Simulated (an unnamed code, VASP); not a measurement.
**Li in VASP and in the unnamed code**

```
CELL_PARAMETERS angstrom
6.98000 0.00000 0.00000
0.00000 6.98000 0.00000
0.00000 0.00000 6.98000
ATOMIC_POSITIONS crystal
Li 0.00213 0.98068 0.01647
Li 0.45890 0.99941 0.02974
Li 0.96236 0.56177 0.88963
Li 0.97777 0.99310 0.48772
Li 0.31667 0.20548 0.36449
Li 0.47305 0.49879 0.99247
Li 0.55057 0.95063 0.47174
Li 0.72892 0.25419 0.22810
Li 0.97844 0.48738 0.50136
Li 0.24091 0.72649 0.26092
Li 0.24406 0.22941 0.75250
Li 0.52087 0.50825 0.52386
Li 0.75694 0.70878 0.22125
Li 0.73486 0.22934 0.76383
Li 0.25739 0.77440 0.72094
Li 0.70454 0.79427 0.77673
Li 0.10311 0.34872 0.12842
```

Alike in both runs: functional PBE; dispersion D3(BJ); k mesh 3 × 3 × 3; occupations gaussian, width 0.05 eV; no spin polarisation.

The unnamed code relaxed the structure, and its values are those at the end. VASP's run is a single point on that final structure, the one shown.

|  | VASP | unnamed code |
| --- | --- | --- |
| version | VASP 6.6.1 | unnamed code |
| potentials or method | VASP PAW PBE potentials, release 64 (Li_sv) | scalar-relativistic, plane waves, PAW |
| plane-wave cutoff (eV) | 520 | 420 |
| valence electrons in the cell | 51 | 51 |

```csv
,VASP,unnamed code,unnamed code less VASP
rms of the force components (eV/Å),0.004,0.004,-0.0007
```

Noted on VASP's run: the cutoff is under 1.25 times that of the potentials, so the pressure is a little rough.

Cost of the runs:

|  | VASP | unnamed code |
| --- | --- | --- |
| wall time | not given | 75 s |
| run on | 1 core | 2 threads |
| processor | AMD EPYC 7571 | Arm Neoverse V2 |
| launch command | `mpirun -np 1 vasp_std > vasp.out` | `dft run input.yaml --threads 2 --pin off --max-ram 5120MiB --backend cpu --events-out ev --progress --plain --runs-dir out` |

Each run was timed once on a shared host, so it is rough. The unnamed code's time covers its whole relaxation, of 15 steps. The unnamed code was a development build.
